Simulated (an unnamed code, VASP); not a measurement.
**One calculation of CsNiN, two programs**

The input INCAR:

```
SYSTEM = CsNiN
PREC     = Accurate       ! precision mode
ENCUT    = 600            ! plane-wave cutoff, eV
EDIFF    = 1E-6           ! SCF threshold, eV
ISMEAR   = -1             ! smearing method
SIGMA    = 0.1            ! smearing width, eV
LREAL    = .False.        ! projectors in reciprocal space
LASPH    = .True.         ! aspherical terms in the spheres
NELM     = 200            ! most SCF steps
ALGO     = Normal         ! electronic algorithm
ISIF     = 2              ! what is computed and relaxed
LWAVE    = .False.        ! write WAVECAR
LCHARG   = .False.        ! write CHGCAR
ISPIN    = 2              ! spin polarisation
MAGMOM   = 0 1 0          ! initial moments
LORBIT   = 11             ! projections on sites
LMAXMIX  = 4              ! l up to which the mixer works
LDAU     = .True.         ! DFT+U
LDAUTYPE = 2            
LDAUL    = -1 2 -1        ! shell
LDAUU    = 0 4 0          ! U, eV
LDAUJ    = 0 0 0        
LDAUPRINT= 1            
GGA      = PE             ! functional
NBANDS   = 23             ! bands
GGA_COMPAT= .False.
```

KPOINTS

```
regular mesh
0
Gamma
  7 7 10
  0 0 0
```

File POSCAR:

```
CsNiN
1.0
    5.5369660000      0.0000000000      0.0000000000
   -2.7684830000      4.7951532159      0.0000000000
    0.0000000000      0.0000000000      3.4466570000
Cs Ni N
1 1 1
Direct
    0.6666666667      0.3333333333      0.5000000000
    0.3333333333      0.6666666667      0.0000000000
    0.3333333333      0.6666666667      0.5000000000
```

Input for the unnamed code:

```yaml
crystal:
  lattice:
    a: 5.536966
    b: 5.536966
    c: 3.446657
    alpha: 90.0
    beta: 90.0
    gamma: 120.0
  space_group: 187
  atoms:
    - { symbol: Cs, position: [0.6666666666666666, 0.3333333333333333, 0.5] }
    - { symbol: Ni, position: [0.3333333333333333, 0.6666666666666666, 0.0] }
    - { symbol: "N", position: [0.3333333333333333, 0.6666666666666666, 0.5] }
kpoints:
  mp_grid:
    grid: [7, 7, 10]
    shift: [0.0, 0.0, 0.0]
hamiltonian:
  hubbard:
    - { species: Ni, l: d, u_eff: 4.0 }
magnetization:
  spin_polarized: true
  per_species:
    Ni: 1.0
scf:
  occupations:
    method: fermi_dirac
output:
  eigenvalues: true
```

Alike in both runs: task single point; functional PBE; k mesh 7 × 7 × 10; collinear spin; Hubbard terms Ni d U = 4.0 eV.

|  | VASP | unnamed code |
| --- | --- | --- |
| version | VASP 6.6.1 | unnamed code |
| potentials or method | VASP PAW PBE potentials, release 64 (Cs_sv, Ni, N), cutoff 600 eV | plane waves, PAW |
| occupations | fermi-dirac, width 0.1 eV | fermi-dirac |
| valence electrons in the cell | 24 | 32 |

|  | VASP | unnamed code | unnamed code less VASP |
| --- | --- | --- | --- |
| gap on the k mesh at the Fermi level (eV) | none | none | - |
| net moment per atom (μB) | 0.00 | 0.00 | 0.000 |

The programs project onto different local orbitals, so the same U acts differently, and such runs can settle in different states. A gap of «none» marks a metal or a gap that the smearing closes. VASP's potentials hold 24 valence electrons a cell and the unnamed code's 32, so a difference there can come from the potentials and not from the codes. The unnamed code's warnings: filled band counts differ across k points, seeded moment not kept.

Spin-orbit coupling is off throughout.
